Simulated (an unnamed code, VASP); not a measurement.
# Ge in VASP and in the unnamed code

INCAR

```
PREC = Accurate ; ENCUT = 500
EDIFF = 1E-6 ; ISMEAR = 0
SIGMA = 0.15 ; LREAL = False
LASPH = True ; NELM = 120
ALGO = Normal ; ISIF = 2
LWAVE = False ; LCHARG = False
GGA = PE ; NBANDS = 36
GGA_COMPAT = False
```

The input KPOINTS:

```
Automatic mesh
0
Gamma
  12 12 8
```

POSCAR

```
Ge
1.0
    4.0581567077      0.0000000000      0.0000000000
   -2.0290783539      3.5144668014      0.0000000000
    0.0000000000      0.0000000000      6.6925281924
Ge
4
Direct
    0.6666666667      0.3333333333      0.0403781261
    0.3333333333      0.6666666667      0.5852042353
    0.6666666667      0.3333333333      0.4147957647
    0.3333333333      0.6666666667      0.9596218739
```

Input for the unnamed code:

```yaml
crystal:
  lattice:
    - [4.0581567077, 0.0, 0.0]
    - [-2.0290783539, 3.5144668014, 0.0]
    - [0.0, 0.0, 6.6925281924]
  atoms:
    - { symbol: Ge, position: [0.6666666667, 0.3333333333, 0.0403781261] }
    - { symbol: Ge, position: [0.3333333333, 0.6666666667, 0.5852042353] }
    - { symbol: Ge, position: [0.6666666667, 0.3333333333, 0.4147957647] }
    - { symbol: Ge, position: [0.3333333333, 0.6666666667, 0.9596218739] }
basis:
  ecutwfc: 420
kpoints:
  mp_grid: { grid: [12, 12, 8] }
hamiltonian:
  xc: pbe
scf:
  occupations: { method: gaussian, width: 0.15 }
output:
  forces: true
  stress: true
  eigenvalues: true
```

Change from the starting cell: mode 6 (206.9 1/cm) frozen in, largest displacement -0.150 Å.

Alike in both runs: task single point; functional PBE; k mesh 12 × 12 × 8; occupations gaussian, width 0.15 eV; no spin polarisation.

|  | VASP | unnamed code |
| --- | --- | --- |
| version | VASP 6.6.1 | unnamed code |
| potentials or method | VASP PAW PBE potentials, release 64 (Ge_d) | scalar-relativistic, plane waves, PAW |
| plane-wave cutoff (eV) | 500 | 420 |
| valence electrons in the cell | 56 | 56 |

VASP gave:

```
gap on the k mesh at the Fermi level (eV)                     : none
pressure (GPa)                                                : 0.5
traceless stress, the component that is largest in VASP (GPa) : -1.47
rms of the force components (eV/Å)                            : 0.837
```

Problem. Estimate the unnamed code's values.

Solution. gap on the k mesh at the Fermi level (eV): none; pressure (GPa): 0.6; traceless stress, the component that is largest in VASP (GPa): -1.48; rms of the force components (eV/Å): 0.837.

Atom by atom the forces differ by 0.001 eV/Å (rms over components). A gap of «none» marks a metal or a gap that the smearing closes.

Cost of the runs:

- unnamed code: 23 s of wall time on 2 threads of an Intel Xeon at 2.5 GHz (Skylake/Cascade Lake), started by `dft run input.yaml --threads 2 --pin off --max-ram 5120MiB --backend cpu --events-out ev --progress --plain --runs-dir out`.

Each time is that of a single run on a shared host, so it is rough. A time includes anything else that the run computed. The unnamed code was a development build.
